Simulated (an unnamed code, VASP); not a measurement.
## One calculation of Sr2RePdO6, two programs

The input INCAR:

```
SYSTEM = Sr2RePdO6
  ALGO = Normal
  EDIFF = 1E-6
  ENCUT = 700
  GGA = PE
  GGA_COMPAT = .False.
  ISIF = 2
  ISMEAR = -1
  LASPH = .True.
  LCHARG = .False.
  LREAL = .False.
  LWAVE = .False.
  NBANDS = 56
  NELM = 120
  PREC = Accurate
  SIGMA = 0.1
```

File KPOINTS:

```
k-points
0
Gamma
  5 5 5
  0 0 0
```

The input POSCAR:

```
Sr2RePdO6
1.0
    0.0000000000      5.5995780000      0.0000000000
    5.5995780000      0.0000000000      0.0000000000
    2.7997890000      2.7997890000     -3.9977730000
Re Pd O Sr
1 1 6 2
Direct
    0.5000000000      0.5000000000      0.0000000000
    0.0000000000      0.0000000000      0.0000000000
    0.2277000000      0.2861000000      0.0000000000
    0.2861000000      0.7723000000      0.0000000000
    0.7723000000      0.7139000000      0.0000000000
    0.7139000000      0.2277000000      0.0000000000
    0.2571000000      0.2571000000      0.4858000000
    0.7429000000      0.7429000000      0.5142000000
    0.7500000000      0.2500000000      0.5000000000
    0.2500000000      0.7500000000      0.5000000000
```

Input for the unnamed code:

```yaml
crystal:
  lattice:
    - [0.0, 5.599578, 0.0]
    - [5.599578, 0.0, 0.0]
    - [2.799789, 2.799789, -3.997773]
  atoms:
    - { symbol: Re, position: [0.5, 0.5, 0.0] }
    - { symbol: Pd, position: [0.0, 0.0, 0.0] }
    - { symbol: O, position: [0.2277, 0.2861, 0.0] }
    - { symbol: O, position: [0.2861, 0.7723, 0.0] }
    - { symbol: O, position: [0.7723, 0.7139, 0.0] }
    - { symbol: O, position: [0.7139, 0.2277, 0.0] }
    - { symbol: O, position: [0.2571, 0.2571, 0.4858] }
    - { symbol: O, position: [0.7429, 0.7429, 0.5142] }
    - { symbol: Sr, position: [0.75, 0.25, 0.5] }
    - { symbol: Sr, position: [0.25, 0.75, 0.5] }
  symmetry: { tolerance: 0.0003 }
kpoints:
  mp_grid: { grid: [5, 5, 5], shift: [0, 0, 0] }
magnetization:
  spin_polarized: false
scf:
  occupations: { method: fermi_dirac }
hamiltonian:
  pseudopotentials: { kind: paw }
  xc: pbe
basis:
  ecutwfc: 420
output:
  forces: true
  stress: true
  eigenvalues: true
```

Alike in both runs: task single point; functional PBE; k mesh 5 × 5 × 5; no spin polarisation.

```csv
,VASP,unnamed code
version,VASP 6.6.1,unnamed code
potentials or method,"VASP PAW PBE potentials, release 64 (Re_sv_GW, Pd_sv_GW, O, Sr_sv)",PAW plane waves
plane-wave cutoff (eV),700,420
occupations,"fermi-dirac, width 0.1 eV",fermi-dirac
valence electrons in the cell,89,89
```

VASP gave:

| Property | Result |
| --- | --- |
| gap on the k mesh at the Fermi level (eV) | none |
| pressure (GPa) | 8.6 |
| traceless stress, the component that is largest in VASP (GPa) | 0.08 |
| rms of the force components (eV/Å) | 0.656 |

Q: Which values does the unnamed code return?

A: gap on the k mesh at the Fermi level (eV): none; pressure (GPa): 8.4; traceless stress, the component that is largest in VASP (GPa): 0.06; rms of the force components (eV/Å): 0.676.

Atom by atom the forces differ by 0.020 eV/Å (rms over components). A gap of «none» marks a metal or a gap that the smearing closes.

Spin-orbit coupling is off throughout.
